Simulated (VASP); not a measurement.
# TiO (F-43m) in VASP: notebook

Runs on TiO. Level: LDA+U. Tasks: single point.

Program: VASP 6.6.1. These are calculated values, not measurements. Logs are shortened: lines on timing, memory, paths and dates and some standing lists are left out, and cuts for length are marked.

## Step 1: The cell of the first run

Symmetry: F-43m, No. 216, cubic system. Conventional cell: a = 4.939 Å, b = 4.939 Å, c = 4.939 Å, α = 90.00°, β = 90.00°, γ = 90.00°. Ti (site symmetry -43m) has 4 O at 2.14 Å within 2.8 Å. O (site symmetry -43m) has 4 Ti at 2.14 Å within 2.8 Å.

## Step 2: Single point, LDA+U, collinear spin

Input file INCAR:

```
ALGO = Normal ; EDIFF = 1E-6
ENCUT = 600 ; GGA_COMPAT = False
ISIF = 2 ; ISMEAR = 0
ISPIN = 2 ; LASPH = True
LCHARG = True ; LDAU = True
LDAUJ = 0 0 ; LDAUL = 2 -1
LDAUPRINT = 1 ; LDAUTYPE = 2
LDAUU = 5 0 ; LELF = True
LMAXMIX = 4 ; LORBIT = 11
LREAL = False ; LVHAR = True
LWAVE = False ; MAGMOM = 1.54 0.11
NBANDS = 20 ; NELM = 200
NUPDOWN = 2.2 ; PREC = Accurate
SIGMA = 0.05
```

Input file KPOINTS:

```
k-points
0
Gamma
  7 7 7
```

Input file POSCAR:

```
TiO
1.0
    0.0000000000      2.4692916300      2.4692916300
    2.4692916300      0.0000000000      2.4692916300
    2.4692916300      2.4692916300      0.0000000000
Ti O
1 1
Direct
    0.0000000000      0.0000000000      0.0000000000
    0.2500000000      0.2500000000      0.2500000000
```

Potentials or basis: VASP PAW LDA potentials, release 64 (Ti_sv, O).

Command:

```
> cat potpaw_LDA.64/Ti_sv/POTCAR potpaw_LDA.64/O/POTCAR > POTCAR
> mpirun -np 1 vasp_std > vasp.out
```

OUTCAR:

```text
EDIFF = 1E-6
   ENCUT = 600
   ISIF = 2
   ISMEAR = 0
   ISPIN = 2
   LASPH = True
   LORBIT = 11
   LREAL = False
   NELM = 200
   NUPDOWN = 2.2
   PREC = Accurate

 ion  position               nearest neighbor table
   1  0.000  0.000  0.000-   2 2.14   2 2.14   2 2.14   2 2.14
   2  0.250  0.250  0.250-   1 2.14   1 2.14   1 2.14   1 2.14

  LATTYP: Found a face centered cubic cell.
 ALAT       =     4.9385832600

  Lattice vectors:

 A1 = (   0.0000000000,   2.4692916300,   2.4692916300)
 A2 = (   2.4692916300,   0.0000000000,   2.4692916300)
 A3 = (   2.4692916300,   2.4692916300,   0.0000000000)

Analysis of symmetry for initial positions (statically):
=====================================================================
 Subroutine PRICEL returns:
 Original cell was already a primitive cell.

 Routine SETGRP: Setting up the symmetry group for a
 face centered cubic supercell.

 Subroutine GETGRP returns: Found 24 space group operations
 (whereof 24 operations were pure point group operations)
 out of a pool of 48 trial point group operations.

The static configuration has the point symmetry T_d .

Analysis of symmetry for dynamics (positions and initial velocities):
=====================================================================
 Subroutine PRICEL returns:
 Original cell was already a primitive cell.

 Routine SETGRP: Setting up the symmetry group for a
 face centered cubic supercell.

 Subroutine GETGRP returns: Found 24 space group operations
 (whereof 24 operations were pure point group operations)
 out of a pool of 48 trial point group operations.

The dynamic configuration has the point symmetry T_d .

Analysis of structural, dynamic, and magnetic symmetry:
=====================================================================
 Subroutine PRICEL returns:
 Original cell was already a primitive cell.

 Routine SETGRP: Setting up the symmetry group for a
 face centered cubic supercell.

 Subroutine GETGRP returns: Found 24 space group operations
 (whereof 24 operations were pure point group operations)
 out of a pool of 48 trial point group operations.

The overall configuration has the point symmetry T_d .

 Subroutine INISYM returns: Found 24 space group operations
[... 161 lines left out ...]
  o =  0.0873  v =  1.0000  0.0000  0.0000  0.0000  0.0000  0.0000  0.0000  0.0000  0.0000  0.0000      0.0000  0.0000  0.0000  0.0000  0.0000  0.0000  0.0000  0.0000  0.0000  0.0000
  o =  0.0873  v =  0.0000  0.5039 -0.0000  0.8637  0.0000  0.0000  0.0000  0.0000  0.0000  0.0000      0.0000  0.0000  0.0000  0.0000  0.0000  0.0000  0.0000  0.0000  0.0000  0.0000
  o =  0.0873  v =  0.0000 -0.8637 -0.0000  0.5039 -0.0000  0.0000  0.0000  0.0000  0.0000  0.0000      0.0000  0.0000  0.0000  0.0000  0.0000  0.0000  0.0000  0.0000  0.0000  0.0000
  o =  0.8121  v =  0.0000 -0.0000 -1.0000  0.0000 -0.0001  0.0000  0.0000  0.0000  0.0000  0.0000      0.0000  0.0000  0.0000  0.0000  0.0000  0.0000  0.0000  0.0000  0.0000  0.0000
  o =  0.8121  v =  0.0000  0.0000  0.0001  0.0000 -1.0000  0.0000  0.0000  0.0000  0.0000  0.0000      0.0000  0.0000  0.0000  0.0000  0.0000  0.0000  0.0000  0.0000  0.0000  0.0000

 number of electron      18.0000006 magnetization       2.1999897

 Free energy of the ion-electron system (eV)
  ---------------------------------------------------
  ext. energy  EPLUGINS =         0.00000000
  ---------------------------------------------------
  free energy    TOTEN  =       -14.44577465 eV

  energy without entropy =      -14.44067118  energy(sigma->0) =      -14.44322292

 E-fermi :   1.5124     XC(G=0): -10.5620

 val. band max:        6.0945166958   @ k =  -0.4286   0.4286   0.0000
 cond. band min:       1.5223457052   @ k =  -0.4286   0.4286   0.0000
 fundamental gap:     -4.5721709906
 Fermi energy:         6.2646796509

 spin component 1

 k-point     1 :       0.0000    0.0000    0.0000
  band No.  band energies     occupation
      1     -50.3337      1.00000
      2     -26.9832      1.00000
      3     -26.9832      1.00000
      4     -26.9832      1.00000
      5     -13.2602      1.00000
      6       0.8767      1.00000
[... 436 lines left out ...]
      6      -0.0655      1.00000
[... 12 lines left out ...]
     19      24.2202      0.00000
     20      25.2780      0.00000
 Fermi energy:         1.5124383247

 spin component 2

 k-point     1 :       0.0000    0.0000    0.0000
  band No.  band energies     occupation
      1     -48.8026      1.00000
      2     -25.4752      1.00000
      3     -25.4752      1.00000
      4     -25.4752      1.00000
      5     -13.0443      1.00000
      6       1.2131      1.00000
[... 449 lines left out ...]
     19      25.5390      0.00000
     20      26.0621      0.00000

------------------------ aborting loop because EDIFF is reached ----------------------------------------

  FORCE on cell =-STRESS in cart. coord.  units (eV):
  Direction    XX          YY          ZZ          XY          YZ          ZX
  --------------------------------------------------------------------------------------
  -------------------------------------------------------------------------------------
  Total       -0.6795724     -0.6795724     -0.6795724      0.0000000      0.0000000      0.0000000
  in kB      -36.1575622    -36.1575622    -36.1575622      0.0000000      0.0000000      0.0000000
  external PRESSURE =     -36.1575622 kB  Pullay stress =       0.0000000 kB

 VOLUME and BASIS-vectors are now :
 -----------------------------------------------------------------------------
  energy-cutoff  :      600.00
  volume of cell :       30.11
      direct lattice vectors                 reciprocal lattice vectors
     0.000000000  2.469291630  2.469291630    -0.202487221  0.202487221  0.202487221
     2.469291630  0.000000000  2.469291630     0.202487221 -0.202487221  0.202487221
     2.469291630  2.469291630  0.000000000     0.202487221  0.202487221 -0.202487221

 POSITION                                       TOTAL-FORCE (eV/Angst)
 -----------------------------------------------------------------------------------
      0.00000      0.00000      0.00000        -0.000000      0.000000      0.000000
      1.23465      1.23465      1.23465         0.000000     -0.000000     -0.000000
 -----------------------------------------------------------------------------------
    total drift:                                0.000000      0.000000      0.000000

  FREE ENERGIE OF THE ION-ELECTRON SYSTEM (eV)
  ---------------------------------------------------
  free  energy   TOTEN  =       -14.4457746502 eV

  energy  without entropy=      -14.4406711800  energy(sigma->0) =      -14.44322292

 total charge

# of ion       s       p       d       tot
------------------------------------------
    1        2.135   6.076   2.042  10.253
    2        1.542   3.432   0.000   4.973
--------------------------------------------------
tot          3.676   9.508   2.042  15.226

 magnetization (x)

# of ion       s       p       d       tot
------------------------------------------
    1        0.015   0.019   1.700   1.733
    2        0.001   0.063   0.000   0.064
--------------------------------------------------
tot          0.016   0.082   1.700   1.798
```

OSZICAR:

```text
N       E                     dE             d eps       ncg     rms          rms(c)
DAV:   1     0.183250044863E+03    0.18325E+03   -0.92995E+03  1600   0.108E+03
DAV:   2    -0.402223718145E+01   -0.18727E+03   -0.17494E+03  1632   0.319E+02
DAV:   3    -0.174173336624E+02   -0.13395E+02   -0.13193E+02  1928   0.860E+01
[... 12 lines left out ...]
DAV:  16    -0.144457711583E+02   -0.60697E-03   -0.44719E-03  1788   0.416E-01    0.318E-02
DAV:  17    -0.144457702008E+02    0.95745E-06   -0.21022E-04  2036   0.110E-01    0.158E-02
DAV:  18    -0.144457752093E+02   -0.50085E-05   -0.27203E-05  1776   0.401E-02    0.127E-02
DAV:  19    -0.144457712521E+02    0.39572E-05   -0.27619E-05  1828   0.284E-02    0.117E-02
DAV:  20    -0.144457746392E+02   -0.33871E-05   -0.22562E-05  1752   0.356E-02    0.139E-03
DAV:  21    -0.144457746502E+02   -0.11036E-07   -0.29894E-07   952   0.507E-03
   1 F= -.14445775E+02 E0= -.14443223E+02  d E =-.510347E-02  mag=     2.2000
```

stdout:

```text
POSCAR found type information on POSCAR TiO
 POSCAR found :  2 types and       2 ions
 scaLAPACK will be used
 LDA part: xc-table for (Slater(with rela. corr.)+CA(PZ))
 , standard interpolation
 POSCAR, INCAR and KPOINTS ok, starting setup
 FFT: planning ... GRIDC
 FFT: planning ... GRID_SOFT
 FFT: planning ... GRID
 WAVECAR not read
 entering main loop
```

It took 46 s on 1 thread of Intel Xeon (Emerald Rapids), shared host; peak memory 0.16 GiB.

What came out:

```yaml
Free_energy: -14.4458 eV
Pressure: -3.6 GPa
Net_moment: 2.20 μB per cell
Site_moments: Ti +1.73; O +0.06 μB
Valence_electrons_inside_the_program's_atomic_spheres: Ti 10.25; O 4.97
```

Eigenvalues of the final occupation matrices:
```
    site  spin  trace               eigenvalues
site 1 d     1   1.89  0.09 0.09 0.09 0.81 0.81
site 1 d     2   0.18  0.02 0.02 0.05 0.05 0.05
```

Caveat: the cell stands under tension; the total moment is fixed, so each spin has its own Fermi level and the state may be an excited one.

## Step 3: Single point, LDA+U, collinear spin

Input file INCAR:

```
  PREC = Accurate
  ENCUT = 600
  EDIFF = 1E-6
  ISMEAR = 0
  SIGMA = 0.05
  LREAL = False
  LASPH = True
  NELM = 200
  ALGO = Normal
  ISIF = 2
  LWAVE = False
  LCHARG = False
  ISPIN = 2
  MAGMOM = 1.53 -0.01
  LORBIT = 11
  LMAXMIX = 4
  LDAU = True
  LDAUTYPE = 2
  LDAUL = 2 -1
  LDAUU = 5 0
  LDAUJ = 0 0
  LDAUPRINT = 1
  GGA = CA
  NBANDS = 20
  GGA_COMPAT = False
```

Input file KPOINTS:

```
Automatic mesh
0
Gamma
  7 7 7
```

POSCAR is that of step 2.

Potentials or basis: VASP PAW LDA potentials, release 64 (Ti_sv, O).

Command:

```
> cat potpaw_LDA.64/Ti_sv/POTCAR potpaw_LDA.64/O/POTCAR > POTCAR
> mpirun -np 1 vasp_std > vasp.out
```

OUTCAR:

```text
PREC = Accurate
   ENCUT = 600
   EDIFF = 1E-6
   ISMEAR = 0
   LREAL = False
   LASPH = True
   NELM = 200
   ISIF = 2
   ISPIN = 2
   LORBIT = 11
   GGA = CA

 ion  position               nearest neighbor table
   1  0.000  0.000  0.000-   2 2.14   2 2.14   2 2.14   2 2.14
   2  0.250  0.250  0.250-   1 2.14   1 2.14   1 2.14   1 2.14

  LATTYP: Found a face centered cubic cell.
 ALAT       =     4.9385832600

  Lattice vectors:

 A1 = (   0.0000000000,   2.4692916300,   2.4692916300)
 A2 = (   2.4692916300,   0.0000000000,   2.4692916300)
 A3 = (   2.4692916300,   2.4692916300,   0.0000000000)

Analysis of symmetry for initial positions (statically):
=====================================================================
 Subroutine PRICEL returns:
 Original cell was already a primitive cell.

 Routine SETGRP: Setting up the symmetry group for a
 face centered cubic supercell.

 Subroutine GETGRP returns: Found 24 space group operations
 (whereof 24 operations were pure point group operations)
[... 689 lines left out ...]
      4     -29.0046      1.00000
      5     -13.3820      1.00000
      6       0.4496      1.00000
[... 449 lines left out ...]
     19      24.5003      0.00000
     20      25.3258      0.00000

------------------------ aborting loop because EDIFF is reached ----------------------------------------

  FORCE on cell =-STRESS in cart. coord.  units (eV):
  Direction    XX          YY          ZZ          XY          YZ          ZX
  --------------------------------------------------------------------------------------
  -------------------------------------------------------------------------------------
  Total       -4.4986676     -4.4986676     -4.4986676     -0.0000000     -0.0000000      0.0000000
  in kB     -239.3576641   -239.3576641   -239.3576641     -0.0000000     -0.0000000      0.0000000
  external PRESSURE =    -239.3576641 kB  Pullay stress =       0.0000000 kB

 VOLUME and BASIS-vectors are now :
 -----------------------------------------------------------------------------
  energy-cutoff  :      600.00
  volume of cell :       30.11
      direct lattice vectors                 reciprocal lattice vectors
     0.000000000  2.469291630  2.469291630    -0.202487221  0.202487221  0.202487221
     2.469291630  0.000000000  2.469291630     0.202487221 -0.202487221  0.202487221
     2.469291630  2.469291630  0.000000000     0.202487221  0.202487221 -0.202487221

 POSITION                                       TOTAL-FORCE (eV/Angst)
 -----------------------------------------------------------------------------------
      0.00000      0.00000      0.00000        -0.000000     -0.000000      0.000000
      1.23465      1.23465      1.23465         0.000000      0.000000     -0.000000
 -----------------------------------------------------------------------------------
    total drift:                                0.000000      0.000000      0.000000

  FREE ENERGIE OF THE ION-ELECTRON SYSTEM (eV)
  ---------------------------------------------------
  free  energy   TOTEN  =       -14.6609913537 eV

  energy  without entropy=      -14.6575763879  energy(sigma->0) =      -14.65928387

 total charge

# of ion       s       p       d       tot
------------------------------------------
    1        2.157   6.123   1.630   9.910
    2        1.549   3.415   0.000   4.964
--------------------------------------------------
tot          3.706   9.539   1.630  14.875

 magnetization (x)

# of ion       s       p       d       tot
------------------------------------------
    1       -0.003  -0.003  -0.269  -0.275
    2       -0.001   0.000   0.000  -0.001
--------------------------------------------------
tot         -0.004  -0.003  -0.269  -0.276
```

Wall time 24 s (1 thread of Intel Xeon 8481C, shared host); peak memory 0.16 GiB.

What came out:

```
Free energy                                           : -14.6610 eV
Pressure                                              : -23.9 GPa
Net moment                                            : -0.35 μB per cell
Site moments                                          : Ti -0.28; O -0.00 μB
Valence electrons inside the program's atomic spheres : Ti 9.91; O 4.96
```

Eigenvalues of the final occupation matrices:
```tsv
site	spin	trace	eigenvalues
site 1 d	1	0.69	0.04 0.04 0.20 0.20 0.20
site 1 d	2	0.96	0.10 0.10 0.26 0.26 0.26
```

Caveat: the cell stands under tension; a moment this small can come from the mesh or the smearing.
